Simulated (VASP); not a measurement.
# Bi2Te2Se (R-3m) in VASP: single point with PBEsol

Aim: the single point of Bi2Te2Se with PBEsol.

Everything below comes from runs of VASP 6.6.1. Logs are shortened: lines on timing, memory, paths and dates and some standing lists are left out, and cuts for length are marked.

## Step 1: The cell of the first run

Symmetry: R-3m, No. 166, trigonal system. Conventional cell: a = 4.311 Å, b = 4.311 Å, c = 31.329 Å, α = 90.00°, β = 90.00°, γ = 120.00°. Bi (site symmetry 3m) has 3 Te at 3.05 Å and 3 Se at 3.09 Å within 4.0 Å. Te (site symmetry 3m) has 3 Bi at 3.05 Å and 3 Te at 4.09 Å within 4.1 Å. Se (site symmetry -3m) has 6 Bi at 3.09 Å within 4.1 Å.

## Step 2: Single point, PBEsol (33.62 Å³/atom)

The input, INCAR:

```
PREC     = Accurate       # precision mode
ENCUT    = 520            # plane-wave cutoff, eV
EDIFF    = 1E-6           # SCF threshold, eV
ISMEAR   = 0              # smearing method
SIGMA    = 0.1            # smearing width, eV
LREAL    = F              # projectors in reciprocal space
LASPH    = T              # aspherical terms in the spheres
NELM     = 100            # most SCF steps
ALGO     = Normal         # electronic algorithm
ISIF     = 2              # what is computed and relaxed
LWAVE    = F              # write WAVECAR
LCHARG   = F              # write CHGCAR
GGA      = PS             # functional
NBANDS   = 32             # bands
```

The input, KPOINTS:

```
regular mesh
0
Gamma
  12 12 12
```

The input, POSCAR:

```
Bi2Te2Se
1.0
    2.1557166885      1.2446036104     10.4429141924
   -2.1557166885      1.2446036104     10.4429141924
    0.0000000000     -2.4892072208     10.4429141924
Bi Te Se
2 2 1
Direct
    0.6080375605      0.6080375605      0.6080375605
    0.3919624395      0.3919624395      0.3919624395
    0.2185548094      0.2185548094      0.2185548094
    0.7814451906      0.7814451906      0.7814451906
    0.0000000000      0.0000000000      0.0000000000
```

Potentials or basis: VASP PAW PBE potentials, release 64 (Bi_d, Te, Se).

On the command line:

```
cat potpaw_PBE.64/Bi_d/POTCAR potpaw_PBE.64/Te/POTCAR potpaw_PBE.64/Se/POTCAR > POTCAR
mpirun -np 1 vasp_std > vasp.out
```

OUTCAR:

```text
PREC = Accurate
   ENCUT = 520
   EDIFF = 1E-6
   ISMEAR = 0
   LREAL = F
   LASPH = T
   NELM = 100
   ISIF = 2
   GGA = PS

 ion  position               nearest neighbor table
   1  0.608  0.608  0.608-   3 3.05   3 3.05   3 3.05   5 3.09   5 3.09   5 3.09
   2  0.392  0.392  0.392-   4 3.05   4 3.05   4 3.05   5 3.09   5 3.09   5 3.09
   3  0.219  0.219  0.219-   1 3.05   1 3.05   1 3.05
   4  0.781  0.781  0.781-   2 3.05   2 3.05   2 3.05
   5  0.000  0.000  0.000-   1 3.09   2 3.09   1 3.09   1 3.09   2 3.09   2 3.09

  LATTYP: Found a trigonal (rhomboedric) cell.
 ALAT       =    10.7354836602
 COS(alpha) =     0.9193563580

  Lattice vectors:

 A1 = (   2.1557166885,   1.2446036104,  10.4429141924)
 A2 = (  -2.1557166885,   1.2446036104,  10.4429141924)
 A3 = (   0.0000000000,  -2.4892072208,  10.4429141924)

Analysis of symmetry for initial positions (statically):
=====================================================================
 Subroutine PRICEL returns:
 Original cell was already a primitive cell.

 Routine SETGRP: Setting up the symmetry group for a
 trigonal (rhombohedral) supercell.

 Subroutine GETGRP returns: Found 12 space group operations
 (whereof 12 operations were pure point group operations)
 out of a pool of 12 trial point group operations.

The static configuration has the point symmetry D_3d.

Analysis of symmetry for dynamics (positions and initial velocities):
=====================================================================
 Subroutine PRICEL returns:
 Original cell was already a primitive cell.

 Routine SETGRP: Setting up the symmetry group for a
 trigonal (rhombohedral) supercell.

 Subroutine GETGRP returns: Found 12 space group operations
 (whereof 12 operations were pure point group operations)
 out of a pool of 12 trial point group operations.

The dynamic configuration has the point symmetry D_3d.

 Subroutine INISYM returns: Found 12 space group operations
 (whereof 12 operations are pure point group operations),
 and found     1 'primitive' translations

----------------------------------------------------------------------------------------

                                     Primitive cell

  volume of cell :     168.1108

  direct lattice vectors                    reciprocal lattice vectors
     2.155716689  1.244603610 10.442914192     0.231941425  0.133911444  0.031919570
    -2.155716689  1.244603610 10.442914192    -0.231941425  0.133911444  0.031919570
     0.000000000 -2.489207221 10.442914192     0.000000000 -0.267822888  0.031919570

  length of vectors
    10.735483660 10.735483660 10.735483660     0.269718294  0.269718294  0.269718294

  position of ions in fractional coordinates (direct lattice)
     0.608037561  0.608037561  0.608037561
     0.391962439  0.391962439  0.391962439
     0.218554809  0.218554809  0.218554809
     0.781445191  0.781445191  0.781445191
     0.000000000  0.000000000  0.000000000

  ion indices of the primitive-cell ions
   primitive index   ion index
                 1           1
                 2           2
                 3           3
                 4           4
                 5           5

----------------------------------------------------------------------------------------

 KPOINTS: regular mesh

Automatic generation of k-mesh.
 Grid dimensions read from file:
 generate k-points for:   12   12   12

 Generating k-lattice:

  Cartesian coordinates                     Fractional coordinates (reciprocal lattice)
     0.019328452  0.011159287  0.002659964     0.083333333  0.000000000 -0.000000000
    -0.019328452  0.011159287  0.002659964     0.000000000  0.083333333 -0.000000000
     0.000000000 -0.022318574  0.002659964    -0.000000000 -0.000000000  0.083333333

  Length of vectors
     0.022476525  0.022476525  0.022476525

  Shift w.r.t. Gamma in fractional coordinates (k-lattice)
     0.000000000  0.000000000  0.000000000

 Subroutine IBZKPT returns following result:
 ===========================================

 Found    189 irreducible k-points:

 Following reciprocal coordinates:
            Coordinates               Weight
  0.000000  0.000000  0.000000      1.000000
  0.083333 -0.000000 -0.000000      6.000000
  0.166667  0.000000  0.000000      6.000000
  0.250000  0.000000  0.000000      6.000000
  0.333333  0.000000  0.000000      6.000000
  0.416667 -0.000000  0.000000      6.000000
[... 16 lines left out ...]
  0.500000  0.166667  0.000000     12.000000
 -0.416667  0.166667  0.000000     12.000000
 [... further k-points ...]
   k-points           NKPTS =    189   k-points in BZ     NKDIM =    189   number of bands    NBANDS=     32
   number of dos      NEDOS =    301   number of ions     NIONS =      5
   total plane-waves  NPLWV = 512000
   dimension x,y,z NGX =    80 NGY =   80 NGZ =   80
   dimension x,y,z NGXF=   160 NGYF=  160 NGZF=  160
   ions per type =               2   2   1
   NGX,Y,Z   is equivalent  to a cutoff of  12.39, 12.39, 12.39 a.u.
   NGXF,Y,Z  is equivalent  to a cutoff of  24.78, 24.78, 24.78 a.u.
 SYSTEM =  unknown system
   PREC   = accura    normal or accurate (medium, high low for compatibility)
   ISTART =      0    job   : 0-new  1-cont  2-samecut
   ICHARG =      2    charge: 1-file 2-atom 10-const
   ISPIN  =      1    spin polarized calculation?
   LNONCOLLINEAR =      F non collinear calculations
   LSORBIT =      F    spin-orbit coupling
   LASPH  =      T    aspherical Exc in radial PAW
   ENCUT  =  520.0 eV  38.22 Ry    6.18 a.u.  19.96 19.96 19.96*2*pi/ulx,y,z
   NELM   =    100;   NELMIN=  2; NELMDL= -5     # of ELM steps
   EDIFF  = 0.1E-05   stopping-criterion for ELM
   LREAL  =      F    real-space projection
   EDIFFG = 0.1E-04   stopping-criterion for IOM
   NSW    =      0    number of steps for IOM
   IBRION =     -1    ionic relax: 0-MD 1-quasi-New 2-CG
   NFREE  =      0    steps in history (QN), initial steepest desc. (CG)
   ISIF   =      2    stress and relaxation
   ISYM   =      2    0-nonsym 1-usesym 2-fastsym
   POTIM  = 0.5000    time-step for ionic-motion
   TEBEG  =    0.0;   TEEND  =   0.0 temperature during run
   PSTRESS=    0.0 pullay stress
   NELECT =      48.0000    total number of electrons
   NUPDOWN=      -1.0000    fix difference up-down
   EMIN   =  10.00;   EMAX   =-10.00  energy-range for DOS
   EFERMI =   0.00;   METHOD = LEGACY
   ISMEAR =     0;   SIGMA  =   0.10  broadening in eV -4-tet -1-fermi 0-gaus
   EFERMI_NEDOS =   21; number of points for ismear=-14 and -15
   IALGO  =     38    algorithm
   IMIX   =      4    mixing-type and parameters
     AMIX     =   0.40;   BMIX     =  1.00
     AMIX_MAG =   1.60;   BMIX_MAG =  1.00
  volume/ion in A,a.u.               =      33.62       226.89
  Fermi-wavevector in a.u.,A,eV,Ry     =   1.078011  2.037146 15.811446  1.162109
  Thomas-Fermi vector in A             =   2.213939
   LORBIT       =      0    0 simple, 1 ext, 2 COOP (PROOUT), +10 PAW based schemes
   GGA     = PS    functional components
   LHFCALC =     F    Hartree Fock is set to
   AEXX    =    0.0000 exact exchange contribution
   IVDW    =     0    specifies the selected vdW correction
   LEPSILON=     F    determine dielectric tensor
   LRPA    =     F    only Hartree local field effects (RPA)
 non-spin polarized calculation
 Gauss-broadening in eV      SIGMA  =   0.10
  energy-cutoff  :      520.00
  volume of cell :      168.11
 maximum number of plane-waves:      4553
   NGX = 39   NGY = 39   NGZ = 39

 number of electron      47.9999996 magnetization

 Free energy of the ion-electron system (eV)
  ---------------------------------------------------
  ext. energy  EPLUGINS =         0.00000000
  ---------------------------------------------------
  free energy    TOTEN  =       -20.92301167 eV

  energy without entropy =      -20.92300536  energy(sigma->0) =      -20.92300851

 E-fermi :   5.0702     XC(G=0):  -9.2822

 val. band max:        4.9099272687   @ k =   0.0000   0.0000   0.0000
 cond. band min:       5.2300157321   @ k =   0.0000   0.0000   0.0000
 fundamental gap:      0.3200884634
 Fermi energy:         5.0701599939

 k-point     1 :       0.0000    0.0000    0.0000
  band No.  band energies     occupation
      1     -17.9069      2.00000
      2     -17.9069      2.00000
      3     -17.9043      2.00000
      4     -17.9043      2.00000
      5     -17.8961      2.00000
      6     -17.8944      2.00000
[... 24 lines left out ...]
     31      10.6632      0.00000
     32      11.1937      0.00000

 k-point     2 :       0.0833   -0.0000   -0.0000
  band No.  band energies     occupation
      1     -17.9075      2.00000
      2     -17.9058      2.00000
      3     -17.9047      2.00000
      4     -17.9033      2.00000
      5     -17.8956      2.00000
      6     -17.8943      2.00000
[... 24 lines left out ...]
     31      10.5148      0.00000
     32      10.7242      0.00000

 k-point     3 :       0.1667    0.0000    0.0000
  band No.  band energies     occupation
      1     -17.9095      2.00000
      2     -17.9061      2.00000
      3     -17.9032      2.00000
      4     -17.9007      2.00000
      5     -17.8959      2.00000
      6     -17.8939      2.00000
[... 24 lines left out ...]
     31       9.8183      0.00000
     32      10.6264      0.00000

 k-point     4 :       0.2500    0.0000    0.0000
  band No.  band energies     occupation
      1     -17.9127      2.00000
      2     -17.9085      2.00000
      3     -17.9004      2.00000
      4     -17.8979      2.00000
      5     -17.8978      2.00000
      6     -17.8934      2.00000
[... 654 lines left out ...]
     31       9.6345      0.00000
     32      10.5051      0.00000

 k-point    23 :       0.5000    0.1667    0.0000
  band No.  band energies     occupation
      1     -17.9156      2.00000
      2     -17.9106      2.00000
      3     -17.9022      2.00000
      4     -17.8982      2.00000
      5     -17.8969      2.00000
      6     -17.8942      2.00000
[... 24 lines left out ...]
     31       9.5384      0.00000
     32      10.3211      0.00000

 k-point    24 :      -0.4167    0.1667    0.0000
  band No.  band energies     occupation
      1     -17.9163      2.00000
      2     -17.9108      2.00000
      3     -17.9026      2.00000
      4     -17.8985      2.00000
      5     -17.8966      2.00000
      6     -17.8941      2.00000
[... 24 lines left out ...]
     31       9.4419      0.00000
     32      10.3450      0.00000

 [... further k-points ...]

------------------------ aborting loop because EDIFF is reached ----------------------------------------

  FORCE on cell =-STRESS in cart. coord.  units (eV):
  Direction    XX          YY          ZZ          XY          YZ          ZX
  --------------------------------------------------------------------------------------
  -------------------------------------------------------------------------------------
  Total       -1.0664157     -1.0664157     -1.0492571      0.0000000     -0.0000000      0.0000000
  in kB      -10.1634558    -10.1634558     -9.9999266      0.0000000     -0.0000000      0.0000000
  external PRESSURE =     -10.1089461 kB  Pullay stress =       0.0000000 kB

 VOLUME and BASIS-vectors are now :
 -----------------------------------------------------------------------------
  energy-cutoff  :      520.00
  volume of cell :      168.11
      direct lattice vectors                 reciprocal lattice vectors
     2.155716689  1.244603610 10.442914192     0.231941425  0.133911444  0.031919570
    -2.155716689  1.244603610 10.442914192    -0.231941425  0.133911444  0.031919570
     0.000000000 -2.489207221 10.442914192     0.000000000 -0.267822888  0.031919570

 POSITION                                       TOTAL-FORCE (eV/Angst)
 -----------------------------------------------------------------------------------
      0.00000      0.00000     19.04905         0.000000     -0.000000      0.011177
      0.00000      0.00000     12.27969         0.000000      0.000000     -0.011177
      0.00000      0.00000      6.84705         0.000000     -0.000000     -0.015825
      0.00000      0.00000     24.48170         0.000000     -0.000000      0.015825
      0.00000      0.00000      0.00000         0.000000      0.000000      0.000000
 -----------------------------------------------------------------------------------
    total drift:                                0.000000      0.000000     -0.000000

  FREE ENERGIE OF THE ION-ELECTRON SYSTEM (eV)
  ---------------------------------------------------
  free  energy   TOTEN  =       -20.9230116686 eV

  energy  without entropy=      -20.9230053553  energy(sigma->0) =      -20.92300851
```

Wall time 76 min (1 thread of Oxide Virtual Turin-like, shared host); peak memory 1.6 GiB.

What came out:

| Quantity | Value |
| --- | --- |
| Free energy | -20.9230 eV |
| Pressure | -1.0 GPa |
| Largest force | 0.016 eV/Å |
| Band gap on the k mesh | 0.32 eV |

Forces on the atoms (eV/Å):
```
Bi   0.000  0.000  0.011
Bi   0.000  0.000 -0.011
Te   0.000  0.000 -0.016
Te   0.000  0.000  0.016
Se   0.000  0.000  0.000
```

Levels at points of the mesh, in eV from the valence-band top:
```
           k point  band 22  band 23  band 24  band 25  band 26  band 27
(0.00, 0.00, 0.00)    -0.67    -0.67     0.00     0.32     1.28     1.28
(0.50, 0.00, 0.00)    -1.74    -0.88    -0.55     0.97     1.89     2.88
(0.50, 0.50, 0.00)    -1.48    -1.15    -0.96     1.53     1.69     2.38
(0.50, 0.50, 0.50)    -0.80    -0.80    -0.57     0.78     1.47     1.47
```

Caveat: the PAW data sets were made with another functional, which shifts forces and pressure a little; spin-orbit coupling is left out, which moves the levels of the heavy elements. A k mesh can miss the band edges.
